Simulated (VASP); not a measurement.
Write the native input for VASP 6.6.1 that does the following.

```
Task                   : electric field gradients
Functional             : PBE
Potentials or basis    : VASP PAW PBE potentials, release 64 (Al)
Cutoff                 : 520 eV
k mesh                 : 9 × 9 × 9
Occupations            : fermi-dirac, width 0.08 eV
Spin                   : no spin polarisation
Dipole correction      : no
Further INCAR settings : ALGO = Normal; EDIFF = 1e-08; NBANDS = 10
```

The structure of Al lies in POSCAR:

```
Al
1.0
    0.0000000000      2.9824868695      2.9824868695
    2.9824868695      0.0000000000      2.9824868695
    2.9824868695      2.9824868695      0.0000000000
Al
2
Direct
    0.0000000000      0.0000000000      0.0000000000
    0.2500000000      0.2500000000      0.2500000000
```

This cell differs from its parent crystal: volume scaled by 0.96.

These files were run (other wordings do the same):

INCAR

```
SYSTEM = Al
PREC = Accurate
ENCUT = 520
EDIFF = 1E-8
ISMEAR = -1
SIGMA = 0.08
LREAL = .FALSE.
LASPH = .TRUE.
NELM = 60
ALGO = Normal
ISIF = 2
LWAVE = .FALSE.
LCHARG = .FALSE.
GGA = PE
LEFG = .TRUE.
NBANDS = 10
```

KPOINTS

```
regular mesh
0
G
  9 9 9
  0 0 0
```

Potentials or basis: VASP PAW PBE potentials, release 64 (Al).

The run is started by

```console
$ cat potpaw_PBE.64/Al/POTCAR > POTCAR
$ mpirun -np 1 vasp_std > vasp.out
```

It gave:

```
Pressure               : 1.6 GPa
Band gap on the k mesh : zero (band 3 reaches 5.22 eV, above the bottom of band 4 at 2.00 eV)
```

Caveat: without QUAD_EFG the Cq values of the log hold for a quadrupole moment of 1 mb, not for the nuclei.

Wall time 31 s on 1 thread of AMD EPYC 7R13, on a shared host, peak memory 0.14 GiB.
